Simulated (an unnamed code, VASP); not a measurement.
# LiGe16: VASP beside the unnamed code

```
Ge Li
1.0
     0.00000    5.66000    5.66000
     5.66000    0.00000    5.66000
     5.66000    5.66000    0.00000
Ge Li
16 1
Direct
  0.00230 0.99740 0.99741
  0.13138 0.12277 0.12271
  0.00240 0.99790 0.50170
  0.12399 0.12787 0.62380
  0.00237 0.50183 0.99785
  0.12395 0.62379 0.12796
  0.99992 0.50023 0.50032
  0.12443 0.62422 0.62418
  0.50037 0.99894 0.99853
  0.62234 0.12221 0.12217
  0.49763 0.99763 0.50175
  0.62352 0.12330 0.62943
  0.49758 0.50187 0.99759
  0.62340 0.62986 0.12312
  0.49811 0.50192 0.50176
  0.62756 0.62398 0.62394
  0.75046 0.24791 0.24724
```

Alike in both runs: functional PBE; k mesh 2 × 2 × 2; occupations fermi-dirac, width 0.1 eV; no spin polarisation.

The unnamed code relaxed the structure, and its values are those at the end. VASP's run is a single point on that final structure, the one shown.

|  | VASP | unnamed code |
| --- | --- | --- |
| version | VASP 6.6.1 | unnamed code |
| potentials or method | VASP PAW PBE potentials, release 64 (Ge_d, Li_sv) | scalar-relativistic, plane waves, PAW |
| plane-wave cutoff (eV) | 520 | 420 |
| valence electrons in the cell | 227 | 227 |

|  | VASP | unnamed code | unnamed code less VASP |
| --- | --- | --- | --- |
| rms of the force components (eV/Å) | 0.011 | 0.010 | -0.0002 |

The functional is the same, so the differences come from potentials, cutoffs and numerics.

The k mesh is coarse, so the values compare programs but aren't converged. Noted on VASP's run: the cutoff is under 1.25 times that of the potentials, so the pressure is a little rough.

Run times:

- unnamed code: 22 s of wall time on 2 threads of an Intel Xeon 6975P-C (Granite Rapids), started by `dft run input.yaml --threads 2 --pin off --max-ram 5120MiB --backend cpu --events-out ev --progress --plain --runs-dir out`.

Each run was timed once on a host shared with other jobs, which can slow it. The unnamed code's time covers its whole relaxation, of 3 steps. The unnamed code was a development build.
